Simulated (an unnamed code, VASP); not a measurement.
**One calculation of ScAl7N8, two programs**

```
Sc Al N
1.0
     3.16041   -0.00423    5.01831
     3.16041    0.00423   -5.01831
    -3.16041    5.48149   -0.00462
Sc Al N
1 7 8
Direct
  0.15585 0.17929 0.33513
  0.15987 0.17827 0.83394
  0.65671 0.67453 0.33124
  0.65567 0.67407 0.83394
  0.07542 0.59203 0.16414
  0.57212 0.08872 0.16414
  0.07351 0.59644 0.66995
  0.57743 0.09028 0.66771
  0.37499 0.95982 0.33481
  0.86872 0.46399 0.33271
  0.36694 0.96902 0.83275
  0.86373 0.46581 0.83275
  0.28765 0.39131 0.15882
  0.28593 0.39594 0.68186
  0.76750 0.87117 0.15882
  0.78596 0.88131 0.66727
```

Change from the starting cell: polar distortion scaled by 0.70.

Alike in both runs: task single point; functional r2SCAN; k mesh 6 × 6 × 6; no spin polarisation.

|  | VASP | unnamed code |
| --- | --- | --- |
| version | VASP 6.6.1 | unnamed code |
| potentials or method | VASP PAW PBE potentials, release 64 (Sc_sv, Al, N) | scalar-relativistic, plane waves, PAW |
| plane-wave cutoff (eV) | 520 | 600 |
| occupations | gaussian, width 0.01 eV | fixed |
| valence electrons in the cell | 72 | 72 |

```tsv
	VASP	unnamed code	unnamed code less VASP
gap on the k mesh at the Fermi level (eV)	4.06	4.02	-0.041
least direct gap on the mesh (eV)	4.06	4.02	-0.041
pressure (GPa)	1.8	1.8	+0.02
traceless stress, the component that is largest in VASP (GPa)	-11.65	-11.41	+0.241
rms of the force components (eV/Å)	0.795	0.771	-0.0243
```

VASP's potentials were made for PBE, not for r2SCAN. Atom by atom the forces differ by 0.035 eV/Å (rms over components).

Cost of the runs:

- unnamed code: 138 s of wall time on 8 threads of an AMD EPYC (Zen 3), started by `dft run input.yaml --threads 8 --pin off --max-ram 24576MiB --backend cpu --events-out ev --progress --plain --runs-dir out`.

Each run was timed once on a shared host, so it is rough. A time includes anything else that the run computed. The unnamed code was a development build. These times show the scale of the cost.
